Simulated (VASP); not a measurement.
Wanted: the native input for a VASP 6.6.1 run.

* Task: single point
* Functional: PBE
* Potentials or basis: VASP PAW PBE potentials, release 64 (Al, Ga_d, N)
* Cutoff: 520 eV
* k mesh: 6 × 6 × 2
* Occupations: gaussian, width 0.1 eV
* Spin: no spin polarisation
* Dipole correction: no
* Further INCAR settings: ALGO = Normal; EDIFF = 1e-06; NBANDS = 31

The structure of Al3GaN4 lies in POSCAR:

```
Al3GaN4
1.0
    2.9146332994      0.0000000000      0.0000000000
    0.0000000000      2.9146332994      0.0000000000
    0.0000000000      0.0000000000      8.2588078317
Al Ga N
3 1 4
Direct
    0.0000000000      0.0000000000      0.2542240546
    0.5000000000      0.5000000000      0.5000000000
    0.0000000000      0.0000000000      0.7457759454
    0.5000000000      0.5000000000      0.0000000000
    0.0000000000      0.0000000000      0.0000000000
    0.5000000000      0.5000000000      0.2561575055
    0.0000000000      0.0000000000      0.5000000000
    0.5000000000      0.5000000000      0.7438424945
```

The input as run:

INCAR

```
SYSTEM = Al3GaN4
  ALGO = Normal
  EDIFF = 1E-6
  ENCUT = 520
  GGA = PE
  ISIF = 2
  ISMEAR = 0
  LASPH = .True.
  LCHARG = .False.
  LREAL = .False.
  LWAVE = .False.
  NBANDS = 31
  NELM = 60
  PREC = Accurate
  SIGMA = 0.1
```

KPOINTS

```
k-points
0
Gamma
  6 6 2
  0 0 0
```

Potentials or basis: VASP PAW PBE potentials, release 64 (Al, Ga_d, N).

Run with:

```sh
$ cat potpaw_PBE.64/Al/POTCAR potpaw_PBE.64/Ga_d/POTCAR potpaw_PBE.64/N/POTCAR > POTCAR
$ mpirun -np 1 vasp_std > vasp.out
```

Results of the run:

```json
{"Pressure": "0.0 GPa", "Largest force": "0.022 eV/Å", "Band gap on the k mesh": "2.32 eV, indirect (least direct gap 2.88 eV)"}
```

Wall time 23 s on 1 thread of Intel(R) Xeon(R) Platinum 8559C (Emerald Rapids) (shared host), peak memory 0.2 GiB.
